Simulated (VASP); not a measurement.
# PtSO in VASP: single point with PBE

Aim: the single point of PtSO with PBE.

Everything below comes from runs of VASP 6.6.1. Logs are shortened: lines on timing, memory, paths and dates and some standing lists are left out, and cuts for length are marked.

### Step 1. The cell of the first run

The cell holds a slab with vacuum, 3 atoms: a = 3.342 Å, b = 3.367 Å, c = 29.503 Å, α = 90.00°, β = 90.00°, γ = 119.75°.

### Step 2. Single point, PBE (uniaxial y strain +1.0%)

File INCAR:

```
PREC = Accurate
ENCUT = 520
EDIFF = 1E-7
ISMEAR = -1
SIGMA = 0.02
LREAL = False
LASPH = True
NELM = 60
ALGO = Normal
ISIF = 2
LWAVE = False
LCHARG = True
LDIPOL = True
IDIPOL = 3
DIPOL = 0.5 0.5 0.305
GGA = PE
LELF = True
LVHAR = True
LVACPOTAV = True
NBANDS = 18
```

File KPOINTS:

```
regular mesh
0
Gamma
  12 12 1
```

File POSCAR:

```
PtSO
1.0
    3.3419085959      0.0000000000      0.0000000000
   -1.6709542979      2.9231195186      0.0000000000
    0.0000000000      0.0000000000     29.5033824832
Pt O S
1 1 1
Direct
    0.3831051149      0.7662102299      0.3039261605
    0.5883674049      0.1767348098      0.3508237198
    0.6951941468      0.3903882937      0.2603994256
```

Potentials or basis: VASP PAW PBE potentials, release 64 (Pt, O, S).

The run is started by

```
cat potpaw_PBE.64/Pt/POTCAR potpaw_PBE.64/O/POTCAR potpaw_PBE.64/S/POTCAR > POTCAR
mpirun -np 1 vasp_std > vasp.out
```

OUTCAR:

```text
PREC = Accurate
   ENCUT = 520
   EDIFF = 1E-7
   ISMEAR = -1
   LREAL = False
   LASPH = True
   NELM = 60
   ISIF = 2
   GGA = PE

 ion  position               nearest neighbor table
   1  0.383  0.766  0.304-   2 1.83   3 2.23   3 2.38   3 2.38
   2  0.588  0.177  0.351-   1 1.83
   3  0.695  0.390  0.260-   1 2.23   1 2.38   1 2.38

  LATTYP: Found a base centered orthorhombic cell.
 ALAT       =     3.3419085959
 B/A-ratio  =     1.7493713157
 C/A-ratio  =     8.8283032395

  Lattice vectors:

 A1 = (   1.6709542979,  -2.9231195186,   0.0000000000)
 A2 = (   1.6709542980,   2.9231195186,   0.0000000000)
 A3 = (   0.0000000000,   0.0000000000,  29.5033824832)

Analysis of symmetry for initial positions (statically):
=====================================================================
 Subroutine PRICEL returns:
 Original cell was already a primitive cell.

 Routine SETGRP: Setting up the symmetry group for a
 base centered orthorhombic supercell.

 Subroutine GETGRP returns: Found  2 space group operations
 (whereof  2 operations were pure point group operations)
 out of a pool of  8 trial point group operations.

The static configuration has the point symmetry C_1h.

Analysis of symmetry for dynamics (positions and initial velocities):
=====================================================================
 Subroutine PRICEL returns:
 Original cell was already a primitive cell.

 Routine SETGRP: Setting up the symmetry group for a
 base centered orthorhombic supercell.

 Subroutine GETGRP returns: Found  2 space group operations
 (whereof  2 operations were pure point group operations)
 out of a pool of  8 trial point group operations.

The dynamic configuration has the point symmetry C_1h.

 Subroutine INISYM returns: Found  2 space group operations
 (whereof  2 operations are pure point group operations),
 and found     1 'primitive' translations

----------------------------------------------------------------------------------------

                                     Primitive cell

  volume of cell :     288.2126

  direct lattice vectors                    reciprocal lattice vectors
     3.341908596  0.000000000  0.000000000     0.299230207  0.171050139  0.000000000
    -1.670954298  2.923119519  0.000000000     0.000000000  0.342100278  0.000000000
     0.000000000  0.000000000 29.503382483     0.000000000  0.000000000  0.033894419

  length of vectors
     3.341908596  3.367004007 29.503382483     0.344669213  0.342100278  0.033894419

  position of ions in fractional coordinates (direct lattice)
     0.383105115  0.766210230  0.303926160
     0.588367405  0.176734810  0.350823720
     0.695194147  0.390388294  0.260399426

  ion indices of the primitive-cell ions
   primitive index   ion index
                 1           1
                 2           2
                 3           3

----------------------------------------------------------------------------------------

 KPOINTS: regular mesh

Automatic generation of k-mesh.
 Grid dimensions read from file:
 generate k-points for:   12   12    1

 Generating k-lattice:

  Cartesian coordinates                     Fractional coordinates (reciprocal lattice)
     0.024935851  0.014254178  0.000000000     0.083333333 -0.000000000  0.000000000
     0.000000000  0.028508357  0.000000000     0.000000000  0.083333333  0.000000000
     0.000000000  0.000000000  0.033894419     0.000000000  0.000000000  1.000000000

  Length of vectors
     0.028722434  0.028508357  0.033894419

  Shift w.r.t. Gamma in fractional coordinates (k-lattice)
     0.000000000  0.000000000  0.000000000

 Subroutine IBZKPT returns following result:
 ===========================================

 Found     43 irreducible k-points:

 Following reciprocal coordinates:
            Coordinates               Weight
  0.000000  0.000000  0.000000      1.000000
  0.083333  0.000000  0.000000      4.000000
  0.166667 -0.000000  0.000000      4.000000
  0.250000 -0.000000  0.000000      4.000000
  0.333333  0.000000  0.000000      4.000000
  0.416667  0.000000  0.000000      4.000000
[... 16 lines left out ...]
  0.333333  0.166667  0.000000      4.000000
  0.416667  0.166667  0.000000      4.000000
 [... further k-points ...]
   k-points           NKPTS =     43   k-points in BZ     NKDIM =     43   number of bands    NBANDS=     18
   number of dos      NEDOS =    301   number of ions     NIONS =      3
   total plane-waves  NPLWV = 175616
   dimension x,y,z NGX =    28 NGY =   28 NGZ =  224
   dimension x,y,z NGXF=    56 NGYF=   56 NGZF=  448
   ions per type =               1   1   1
   NGX,Y,Z   is equivalent  to a cutoff of  13.93, 13.83, 12.62 a.u.
   NGXF,Y,Z  is equivalent  to a cutoff of  27.86, 27.65, 25.24 a.u.
 SYSTEM =  unknown system
   PREC   = accura    normal or accurate (medium, high low for compatibility)
   ISTART =      0    job   : 0-new  1-cont  2-samecut
   ICHARG =      2    charge: 1-file 2-atom 10-const
   ISPIN  =      1    spin polarized calculation?
   LNONCOLLINEAR =      F non collinear calculations
   LSORBIT =      F    spin-orbit coupling
   LASPH  =      T    aspherical Exc in radial PAW
   ENCUT  =  520.0 eV  38.22 Ry    6.18 a.u.   6.21  6.26 54.86*2*pi/ulx,y,z
   NELM   =     60;   NELMIN=  2; NELMDL= -5     # of ELM steps
   EDIFF  = 0.1E-06   stopping-criterion for ELM
   LREAL  =      F    real-space projection
   EDIFFG = 0.1E-05   stopping-criterion for IOM
   NSW    =      0    number of steps for IOM
   IBRION =     -1    ionic relax: 0-MD 1-quasi-New 2-CG
   NFREE  =      0    steps in history (QN), initial steepest desc. (CG)
   ISIF   =      2    stress and relaxation
   ISYM   =      2    0-nonsym 1-usesym 2-fastsym
   POTIM  = 0.5000    time-step for ionic-motion
   TEBEG  =    0.0;   TEEND  =   0.0 temperature during run
   PSTRESS=    0.0 pullay stress
   NELECT =      22.0000    total number of electrons
   NUPDOWN=      -1.0000    fix difference up-down
   EMIN   =  10.00;   EMAX   =-10.00  energy-range for DOS
   EFERMI =   0.00;   METHOD = LEGACY
   ISMEAR =    -1;   SIGMA  =   0.02  broadening in eV -4-tet -1-fermi 0-gaus
   EFERMI_NEDOS =   21; number of points for ismear=-14 and -15
   IALGO  =     38    algorithm
   IMIX   =      4    mixing-type and parameters
     AMIX     =   0.40;   BMIX     =  1.00
     AMIX_MAG =   1.60;   BMIX_MAG =  1.00
  volume/ion in A,a.u.               =      96.07       648.32
  Fermi-wavevector in a.u.,A,eV,Ry     =   0.694456  1.312332  6.561670  0.482269
  Thomas-Fermi vector in A             =   1.776954
   LORBIT       =      0    0 simple, 1 ext, 2 COOP (PROOUT), +10 PAW based schemes
   GGA     = PE    functional components
   LHFCALC =     F    Hartree Fock is set to
   AEXX    =    0.0000 exact exchange contribution
   IVDW    =     0    specifies the selected vdW correction
   LEPSILON=     F    determine dielectric tensor
   LRPA    =     F    only Hartree local field effects (RPA)
 non-spin polarized calculation
  energy-cutoff  :      520.00
  volume of cell :      288.21
 maximum number of plane-waves:      7784
 NGX is ok and might be reduce to    28
   NGX = 13   NGY = 13   NGZ =109

 dipolmoment           0.000000      0.000000     -0.014778 electrons x Angstroem

 number of electron      21.9999998 magnetization

 dipolmoment           0.000000      0.000000      0.158383 electrons x Angstroem

 Free energy of the ion-electron system (eV)
  ---------------------------------------------------
  ext. energy  EPLUGINS =         0.00000000
  ---------------------------------------------------
  free energy    TOTEN  =       -14.39147023 eV

  energy without entropy =      -14.39142585  energy(sigma->0) =      -14.39144804

 E-fermi :  -4.2372     XC(G=0):  -2.1593

 val. band max:       -4.3532562133   @ k =   0.0000   0.1667   0.0000
 cond. band min:      -4.1165610109   @ k =   0.5000  -0.0000   0.0000
 fundamental gap:      0.2366952024
 Fermi energy:        -4.2371561120

 k-point     1 :       0.0000    0.0000    0.0000
  band No.  band energies     occupation
      1     -22.2209      2.00000
      2     -19.1254      2.00000
      3     -11.2923      2.00000
      4     -10.3781      2.00000
      5     -10.2945      2.00000
      6      -9.7352      2.00000
[... 10 lines left out ...]
     17       1.7029      0.00000
     18       2.2452      0.00000

 k-point     2 :       0.0833    0.0000    0.0000
  band No.  band energies     occupation
      1     -22.1998      2.00000
      2     -19.0746      2.00000
      3     -11.2230      2.00000
      4     -10.4478      2.00000
      5     -10.3047      2.00000
      6      -9.6869      2.00000
[... 10 lines left out ...]
     17       1.8208      0.00000
     18       2.5240      0.00000

 k-point     3 :       0.1667   -0.0000    0.0000
  band No.  band energies     occupation
      1     -22.1434      2.00000
      2     -18.9290      2.00000
      3     -11.0896      2.00000
      4     -10.5831      2.00000
      5     -10.3227      2.00000
      6      -9.5421      2.00000
[... 10 lines left out ...]
     17       2.1649      0.00000
     18       3.0866      0.00000

 k-point     4 :       0.2500   -0.0000    0.0000
  band No.  band energies     occupation
      1     -22.0690      2.00000
      2     -18.7128      2.00000
      3     -11.1628      2.00000
      4     -10.5387      2.00000
      5     -10.2981      2.00000
      6      -9.3640      2.00000
[... 375 lines left out ...]
      4     -10.4456      2.00000
      5     -10.0561      2.00000
      6      -9.3555      2.00000
[... 10 lines left out ...]
     17       3.4736      0.00000
     18       3.8277      0.00000

 k-point    23 :       0.3333    0.1667    0.0000
  band No.  band energies     occupation
      1     -21.9265      2.00000
      2     -18.2328      2.00000
      3     -11.3048      2.00000
      4     -10.5209      2.00000
      5     -10.1407      2.00000
      6      -9.2043      2.00000
[... 10 lines left out ...]
     17       4.1288      0.00000
     18       4.2999      0.00000

 k-point    24 :       0.4167    0.1667    0.0000
  band No.  band energies     occupation
      1     -21.9122      2.00000
      2     -18.1545      2.00000
      3     -11.4239      2.00000
      4     -10.5968      2.00000
      5     -10.1594      2.00000
      6      -9.0359      2.00000
[... 10 lines left out ...]
     17       4.4863      0.00000
     18       4.8601      0.00000

 [... further k-points ...]

------------------------ aborting loop because EDIFF is reached ----------------------------------------

  FORCE on cell =-STRESS in cart. coord.  units (eV):
  Direction    XX          YY          ZZ          XY          YZ          ZX
  --------------------------------------------------------------------------------------
  -------------------------------------------------------------------------------------
  Total       -1.7483390      3.8377323      1.0200396      0.0000000      0.3766005      0.0000000
  in kB       -9.7190380     21.3340008      5.6704125      0.0000000      2.0935267      0.0000000
  external PRESSURE =       5.7617918 kB  Pullay stress =       0.0000000 kB

 VOLUME and BASIS-vectors are now :
 -----------------------------------------------------------------------------
  energy-cutoff  :      520.00
  volume of cell :      288.21
      direct lattice vectors                 reciprocal lattice vectors
     3.341908596  0.000000000  0.000000000     0.299230207  0.171050139  0.000000000
    -1.670954298  2.923119519  0.000000000     0.000000000  0.342100278  0.000000000
     0.000000000  0.000000000 29.503382483     0.000000000  0.000000000  0.033894419

 POSITION                                       TOTAL-FORCE (eV/Angst)
 -----------------------------------------------------------------------------------
     -0.00000      2.23972      8.96685        -0.000000     -0.506847     -0.367575
      1.67095      0.51662     10.35049         0.000000      0.385195      0.572737
      1.67095      1.14115      7.68266         0.000000      0.121652     -0.205163
 -----------------------------------------------------------------------------------
    total drift:                                0.000000     -0.000246      0.000481

  FREE ENERGIE OF THE ION-ELECTRON SYSTEM (eV)
  ---------------------------------------------------
  free  energy   TOTEN  =       -14.3914702306 eV

  energy  without entropy=      -14.3914258499  energy(sigma->0) =      -14.39144804

 vacuum level on the upper side and lower side of the slab         3.429         0.495
```

It took 7.1 min on 1 thread of AMD EPYC 7R13 (Zen 3), shared host; peak memory 0.57 GiB.

What came out:

- Free energy: -14.3915 eV
- Largest force: 0.690 eV/Å
- Band gap on the k mesh: 0.24 eV (least direct gap 0.71 eV)

Forces in eV/Å, atoms in the order of the input:
```
Pt   0.000 -0.507 -0.368
O    0.000  0.385  0.573
S    0.000  0.122 -0.205
```

Levels at points of the mesh, in eV from the valence-band top:
```
           k point  band 7  band 8  band 9  band 10  band 11  band 12  band 13  band 14  band 15  band 16
(0.00, 0.00, 0.00)   -3.49   -2.88   -1.39    -0.94    -0.05     1.46     1.60     3.43     4.59     5.21
(0.50, 0.00, 0.00)   -4.08   -2.75   -2.33    -1.34    -0.67     0.24     1.66     4.65     6.15     8.50
(0.00, 0.50, 0.00)   -3.99   -2.79   -2.30    -1.96    -1.76     1.17     1.32     4.63     6.87     8.39
```

Caveat: the cell differs from its parent crystal (uniaxial y strain +1.0%); spin-orbit coupling is left out, which moves the levels of the heavy elements.
